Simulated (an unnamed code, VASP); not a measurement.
Al2H3Rh: VASP beside the unnamed code

File INCAR:

```
SYSTEM = Al2H3Rh
ALGO = Normal
EDIFF = 1E-7
ENCUT = 520
GGA = PE
ISIF = 2
ISMEAR = 0
ISPIN = 2
LASPH = .TRUE.
LCHARG = .FALSE.
LMAXMIX = 4
LORBIT = 11
LREAL = .FALSE.
LWAVE = .FALSE.
MAGMOM = 0 0 0 0 0 1
NBANDS = 25
NELM = 150
PREC = Accurate
SIGMA = 0.1
```

The input KPOINTS:

```
k-points
0
G
  4 4 6
  0 0 0
```

Contents of POSCAR:

```
Al2H3Rh
1.0
    2.9293266110     -3.1644993868      0.0000000000
    2.9293266110      3.1644993868      0.0000000000
    0.0000000000      0.0000000000      2.9928369019
Al H Rh
2 3 1
Direct
    0.5000000000      0.0000000000      0.5000000000
    0.0000000000      0.5000000000      0.5000000000
    0.2182826638      0.2182826638      0.0000000000
    0.7817173362      0.7817173362      0.0000000000
    0.0000000000      0.0000000000      0.5000000000
    0.5000000000      0.5000000000      0.0000000000
```

Input for the unnamed code:

```yaml
crystal:
  lattice:
    - [2.929326611, -3.1644993868, 0.0]
    - [2.929326611, 3.1644993868, 0.0]
    - [0.0, 0.0, 2.9928369019]
  atoms:
    - { symbol: Al, position: [0.5, 0.0, 0.5] }
    - { symbol: Al, position: [0.0, 0.5, 0.5] }
    - { symbol: H, position: [0.2182826638, 0.2182826638, 0.0] }
    - { symbol: H, position: [0.7817173362, 0.7817173362, 0.0] }
    - { symbol: H, position: [0.0, 0.0, 0.5] }
    - { symbol: Rh, position: [0.5, 0.5, 0.0], spin: 1.0 }
basis:
  ecutwfc: 420
kpoints:
  mp_grid: { grid: [4, 4, 6] }
hamiltonian:
  xc: pbe
scf:
  occupations: { method: gaussian, width: 0.1 }
  lower_state_search: "off"
output:
  forces: true
  stress: true
  eigenvalues: true
  populations: true
magnetization:
  spin_polarized: true
```

Change from the starting cell: species swapped into the LaNi3Rh2 type (Cmmm, No. 65).

Alike in both runs: task single point; functional PBE; k mesh 4 × 4 × 6; occupations gaussian, width 0.1 eV; collinear spin.

```csv
,VASP,unnamed code
version,VASP 6.6.1,unnamed code
potentials or method,"VASP PAW PBE potentials, release 64 (Al, H, Rh_pv)","scalar-relativistic, plane waves, PAW"
plane-wave cutoff (eV),520,420
valence electrons in the cell,24,26
```

```tsv
	VASP	unnamed code	unnamed code less VASP
gap on the k mesh at the Fermi level (eV)	none	none	-
pressure (GPa)	-0.2	-0.1	+0.09
traceless stress, the component that is largest in VASP (GPa)	0.23	0.24	+0.011
rms of the force components (eV/Å)	0.002	0.005	+0.0027
net moment per atom (μB)	0.00	0.00	0.000
```

Atom by atom the forces differ by 0.003 eV/Å (rms over components). A gap of «none» marks a metal or a gap that the smearing closes. VASP's potentials hold 24 valence electrons a cell and the unnamed code's 26, so a difference there can come from the potentials and not from the codes. The unnamed code's warnings: seeded moment not kept.

The k mesh is coarse, so the values compare programs but aren't converged.

Time and hardware:

- unnamed code: 14 s of wall time on 1 thread of an Intel Xeon at 2.5 GHz (Skylake/Cascade Lake), started by `dft run input.yaml --threads 1 --pin off --max-ram 2560MiB --backend cpu --events-out ev --progress --plain --runs-dir out`.

Each time is that of a single run on a shared host, so it is rough. A run may also have computed things that aren't shown. The unnamed code was a development build.
